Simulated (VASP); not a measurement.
# B in VASP: further runs, part 2 of 2

VASP 6.6.1.

**4. Electric field gradients, PBE (x and y stretched by -3 %, z held)**

Input file INCAR:

```
SYSTEM = B
ALGO     = Normal         ! electronic algorithm
EDIFF    = 1E-8           ! SCF threshold, eV
ENCUT    = 520            ! plane-wave cutoff, eV
GGA      = PE             ! functional
ISIF     = 2              ! what is computed and relaxed
ISMEAR   = -1             ! smearing method
LASPH    = .TRUE.         ! aspherical terms in the spheres
LCHARG   = .FALSE.        ! write CHGCAR
LEFG     = .TRUE.       
LREAL    = .FALSE.        ! projectors in reciprocal space
LWAVE    = .FALSE.        ! write WAVECAR
NBANDS   = 8              ! bands
NELM     = 60             ! most SCF steps
PREC     = Accurate       ! precision mode
SIGMA    = 0.05           ! smearing width, eV
```

Input file KPOINTS:

```
k-points
0
G
  18 18 18
  0 0 0
```

Input file POSCAR:

```
B
1.0
    1.8289429355      0.0000000000      0.0000000000
    0.0000000000      1.8289429355      0.0000000000
    0.0000000000      0.0000000000      1.8855081809
B
1
Direct
    0.0000000000      0.0000000000      0.0000000000
```

Potentials or basis: VASP PAW PBE potentials, release 64 (B).

Run with:

```
$ cat potpaw_PBE.64/B/POTCAR > POTCAR
$ mpirun -np 1 vasp_std > vasp.out
```

OUTCAR:

```text
SYSTEM = B
   EDIFF = 1E-8
   ENCUT = 520
   GGA = PE
   ISIF = 2
   ISMEAR = -1
   LASPH = .TRUE.
   LREAL = .FALSE.
   NELM = 60
   PREC = Accurate

 ion  position               nearest neighbor table
   1  0.000  0.000  0.000-

  LATTYP: Found a simple tetragonal cell.
 ALAT       =     1.8289429355
 C/A-ratio  =     1.0309278350

  Lattice vectors:

 A1 = (   1.8289429355,   0.0000000000,   0.0000000000)
 A2 = (   0.0000000000,   1.8289429355,   0.0000000000)
 A3 = (   0.0000000000,   0.0000000000,   1.8855081809)

Analysis of symmetry for initial positions (statically):
=====================================================================
 Subroutine PRICEL returns:
 Original cell was already a primitive cell.

 Routine SETGRP: Setting up the symmetry group for a
 simple tetragonal supercell.

 Subroutine GETGRP returns: Found 16 space group operations
 (whereof 16 operations were pure point group operations)
 out of a pool of 16 trial point group operations.

The static configuration has the point symmetry D_4h.

Analysis of symmetry for dynamics (positions and initial velocities):
=====================================================================
 Subroutine PRICEL returns:
 Original cell was already a primitive cell.

 Routine SETGRP: Setting up the symmetry group for a
 simple tetragonal supercell.

 Subroutine GETGRP returns: Found 16 space group operations
 (whereof 16 operations were pure point group operations)
 out of a pool of 16 trial point group operations.

The dynamic configuration has the point symmetry D_4h.

 Subroutine INISYM returns: Found 16 space group operations
 (whereof 16 operations are pure point group operations),
 and found     1 'primitive' translations

----------------------------------------------------------------------------------------

                                     Primitive cell

  volume of cell :       6.3071

  direct lattice vectors                    reciprocal lattice vectors
     1.828942935  0.000000000  0.000000000     0.546763915  0.000000000  0.000000000
     0.000000000  1.828942935  0.000000000     0.000000000  0.546763915  0.000000000
     0.000000000  0.000000000  1.885508181     0.000000000  0.000000000  0.530360998

  length of vectors
     1.828942935  1.828942935  1.885508181     0.546763915  0.546763915  0.530360998

  position of ions in fractional coordinates (direct lattice)
     0.000000000  0.000000000  0.000000000

  ion indices of the primitive-cell ions
   primitive index   ion index
                 1           1

----------------------------------------------------------------------------------------

 KPOINTS: k-points

Automatic generation of k-mesh.
 Grid dimensions read from file:
 generate k-points for:   18   18   18

[... 62 lines left out ...]
   NELM   =     60;   NELMIN=  2; NELMDL= -5     # of ELM steps
   EDIFF  = 0.1E-07   stopping-criterion for ELM
   LREAL  =      F    real-space projection
   EDIFFG = 0.1E-06   stopping-criterion for IOM
   NSW    =      0    number of steps for IOM
   IBRION =     -1    ionic relax: 0-MD 1-quasi-New 2-CG
   NFREE  =      0    steps in history (QN), initial steepest desc. (CG)
   ISIF   =      2    stress and relaxation
   ISYM   =      2    0-nonsym 1-usesym 2-fastsym
   POTIM  = 0.5000    time-step for ionic-motion
   TEBEG  =    0.0;   TEEND  =   0.0 temperature during run
   PSTRESS=    0.0 pullay stress
   NELECT =       3.0000    total number of electrons
   NUPDOWN=      -1.0000    fix difference up-down
   EMIN   =  10.00;   EMAX   =-10.00  energy-range for DOS
   EFERMI =   0.00;   METHOD = LEGACY
   ISMEAR =    -1;   SIGMA  =   0.05  broadening in eV -4-tet -1-fermi 0-gaus
   EFERMI_NEDOS =   21; number of points for ismear=-14 and -15
   IALGO  =     38    algorithm
   IMIX   =      4    mixing-type and parameters
     AMIX     =   0.40;   BMIX     =  1.00
     AMIX_MAG =   1.60;   BMIX_MAG =  1.00
  volume/ion in A,a.u.               =       6.31        42.56
  Fermi-wavevector in a.u.,A,eV,Ry     =   1.277926  2.414930 22.219601  1.633095
  Thomas-Fermi vector in A             =   2.410498
   LORBIT       =      0    0 simple, 1 ext, 2 COOP (PROOUT), +10 PAW based schemes
   GGA     = PE    functional components
   LHFCALC =     F    Hartree Fock is set to
   AEXX    =    0.0000 exact exchange contribution
   IVDW    =     0    specifies the selected vdW correction
   LEPSILON=     F    determine dielectric tensor
   LRPA    =     F    only Hartree local field effects (RPA)
 non-spin polarized calculation
  energy-cutoff  :      520.00
  volume of cell :        6.31
 maximum number of plane-waves:       179
 NGX is ok and might be reduce to    14
   NGX =  7   NGY =  7   NGZ =  7

 number of electron       3.0000000 magnetization

 Free energy of the ion-electron system (eV)
  ---------------------------------------------------
  ext. energy  EPLUGINS =         0.00000000
  ---------------------------------------------------
  free energy    TOTEN  =        -5.58396103 eV

  energy without entropy =       -5.58110973  energy(sigma->0) =       -5.58253538

 E-fermi :   7.6586     XC(G=0): -12.6307

 val. band max:        7.6289559371   @ k =   0.3333   0.0000   0.1111
 cond. band min:       7.6593633200   @ k =   0.2222   0.0556   0.3333
 fundamental gap:      0.0304073828
 Fermi energy:         7.6586491856

 k-point     1 :       0.0000    0.0000    0.0000
  band No.  band energies     occupation
      1      -8.7314      2.00000
      2      20.6851      0.00000
      3      22.5664      0.00000
      4      22.5664      0.00000
      5      31.6366      0.00000
      6      33.1623      0.00000
      7      42.5358      0.00000
      8      62.4006      0.00000
[... 243 lines left out ...]
 k-point    24 :       0.3333    0.1111    0.0000
  band No.  band energies     occupation
      1      -4.3625      2.00000
      2       7.6614      0.97290
      3      22.6172      0.00000
      4      24.0488      0.00000
      5      36.7752      0.00000
      6      39.2589      0.00000
      7      47.8870      0.00000
      8      47.9567      0.00000

 [... further k-points ...]
[... 5 lines left out ...]
  --------------------------------------------------------------------------------------
  -------------------------------------------------------------------------------------
  Total        0.7371757      0.7371757      0.4438282      0.0000000     -0.0000000      0.0000000
  in kB      187.2633941    187.2633941    112.7448628      0.0000000     -0.0000000      0.0000000
  external PRESSURE =     162.4238837 kB  Pullay stress =       0.0000000 kB

 VOLUME and BASIS-vectors are now :
 -----------------------------------------------------------------------------
  energy-cutoff  :      520.00
  volume of cell :        6.31
      direct lattice vectors                 reciprocal lattice vectors
     1.828942935  0.000000000  0.000000000     0.546763915  0.000000000  0.000000000
     0.000000000  1.828942935  0.000000000     0.000000000  0.546763915  0.000000000
     0.000000000  0.000000000  1.885508181     0.000000000  0.000000000  0.530360998

 POSITION                                       TOTAL-FORCE (eV/Angst)
 -----------------------------------------------------------------------------------
      0.00000      0.00000      0.00000         0.000000      0.000000      0.000000
 -----------------------------------------------------------------------------------
    total drift:                                0.000000     -0.000000      0.000000

  FREE ENERGIE OF THE ION-ELECTRON SYSTEM (eV)
  ---------------------------------------------------
  free  energy   TOTEN  =        -5.5839610325 eV

  energy  without entropy=       -5.5811097310  energy(sigma->0) =       -5.58253538

 Electric field gradients (V/A^2)
---------------------------------------------------------------------
 ion       V_xx      V_yy      V_zz      V_xy      V_xz      V_yz
---------------------------------------------------------------------
   1      -0.924    -0.924     1.848     0.000     0.000     0.000
---------------------------------------------------------------------

 Electric field gradients after diagonalization (V/A^2)
 (convention: |V_zz| > |V_xx| > |V_yy|)
----------------------------------------------------------------------
 ion       V_xx      V_yy      V_zz     asymmetry (V_yy - V_xx)/ V_zz
----------------------------------------------------------------------
   1      -0.924    -0.924     1.848       0.000
----------------------------------------------------------------------

           NMR quadrupolar parameters

 Cq : quadrupolar parameter    Cq=e*Q*V_zz/h
 eta: asymmetry parameters     (V_yy - V_xx)/ V_zz
 Q  : nuclear electric quadrupole moment in mb (millibarn)
----------------------------------------------------------------------
 ion       Cq(MHz)       eta       Q (mb)
----------------------------------------------------------------------
   1       0.004       0.000       1.000
----------------------------------------------------------------------
```

It took 7.1 s on 1 thread of Intel Xeon Platinum 8559C (Emerald Rapids), shared host; peak memory 0.12 GiB.

Results:

| Property | Result |
| --- | --- |
| Free energy | -5.5840 eV |
| Pressure | 16.2 GPa |

Stress tensor (GPa, compression positive):
```
18.73  0.00  0.00
 0.00 18.73  0.00
 0.00  0.00 11.27
```

Levels at points of the mesh, in eV from the Fermi level:
```tsv
k point	band 1	band 2	band 3	band 4	band 5
(0.00, 0.00, 0.00)	-16.39	13.03	14.91	14.91	23.98
(0.50, 0.00, 0.00)	-8.69	-5.98	17.47	19.16	30.74
(0.50, 0.50, 0.00)	-1.87	-1.87	5.53	8.45	21.11
(0.00, 0.00, 0.50)	-8.83	-6.88	18.62	18.62	31.68
(0.50, 0.00, 0.50)	-2.56	-1.87	4.55	8.06	22.14
(0.50, 0.50, 0.50)	3.32	3.32	4.11	16.70	17.14
```

Electric field gradients, principal values (V/Å²):
```csv
atom,least,middle,greatest (by size)
1 B,-0.924,-0.924,1.848
```

Caveat: the cell differs from its parent crystal (x and y stretched by -3 %, z held); without QUAD_EFG the Cq values of the log hold for a quadrupole moment of 1 mb, not for the nuclei.

**5. The runs side by side**

```csv
cell,k mesh,gap on the mesh (eV),pressure (GPa)
"a = 1.886 Å, 1 atom",14 × 14 × 14,none,0.3
"a = 1.886 Å, 1 atom",25 × 25 × 25,none,-0.3
"a = 1.829, b = 1.829, c = 1.886 Å, 1 atom",18 × 18 × 18,none,16.2
```

Alike in all rows: task electric field gradients; level PBE; potentials or basis VASP PAW PBE potentials, release 64 (B); no spin polarisation; cutoff (eV) 520; smearing fermi-dirac 0.05 eV.

Total energies depend on the potentials used, so only differences within one code and one set of settings carry meaning.
